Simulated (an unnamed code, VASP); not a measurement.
**LiTaO3 in VASP and in the unnamed code**

```xyz
10
Lattice="2.5699 1.4837 4.5904 -2.5699 1.4837 4.5904 0.0000 -2.9675 4.5904" Properties=species:S:1:pos:R:3 pbc="T T T"
Li    0.0000    0.0000    3.8432
Li    0.0000    0.0000   10.7288
Ta    0.0000    0.0000   -0.0560
Ta    0.0000    0.0000    6.8296
O    -0.6359   -1.4366    5.4939
O     1.5621    0.1676    5.4939
O    -0.9262    1.2691    5.4939
O    -1.6437   -0.2147    7.7891
O     0.6359    1.5309    7.7891
O     1.0078   -1.3162    7.7891
```

Alike in both runs: functional PBEsol; k mesh 6 × 6 × 6; occupations gaussian, width 0.02 eV; no spin polarisation.

The unnamed code relaxed the structure, and its values are those at the end. VASP's run is a single point on that final structure, the one shown.

|  | VASP | unnamed code |
| --- | --- | --- |
| version | VASP 6.6.1 | unnamed code |
| potentials or method | VASP PAW PBE potentials, release 64 (Li_sv, Ta_pv, O) | scalar-relativistic, plane waves, PAW |
| plane-wave cutoff (eV) | 750 | 420 |
| valence electrons in the cell | 64 | 68 |

The unnamed code gave:

* gap on the k mesh at the Fermi level (eV): 3.80
* least direct gap on the mesh (eV): 3.82
* pressure (GPa): 0.0
* rms of the force components (eV/Å): 0.001

Estimate VASP's values.

gap on the k mesh at the Fermi level (eV): 3.76; least direct gap on the mesh (eV): 3.78; pressure (GPa): 0.6; rms of the force components (eV/Å): 0.042.

VASP's potentials were made for PBE, not for PBEsol. The functional is the same, so the differences come from potentials, cutoffs and numerics. VASP's potentials hold 64 valence electrons a cell and the unnamed code's 68, so a difference there can come from the potentials and not from the codes.

Neither program's run includes spin-orbit coupling.

Cost of the runs:

|  | VASP | unnamed code |
| --- | --- | --- |
| wall time | not given | 154 s |
| run on | 1 core | 2 threads |
| processor | virtual AMD Turin | Intel Xeon at 2.5 GHz (Skylake/Cascade Lake) |
| launch command | `mpirun -np 1 vasp_std > vasp.out` | `dft run input.yaml --threads 2 --pin off --max-ram 5120MiB --backend cpu --events-out ev --progress --plain --runs-dir out` |

Each run was timed once on a shared host, so it is rough. The unnamed code's time covers its whole relaxation, of 8 steps. The unnamed code was a development build. These times show the scale of the cost.
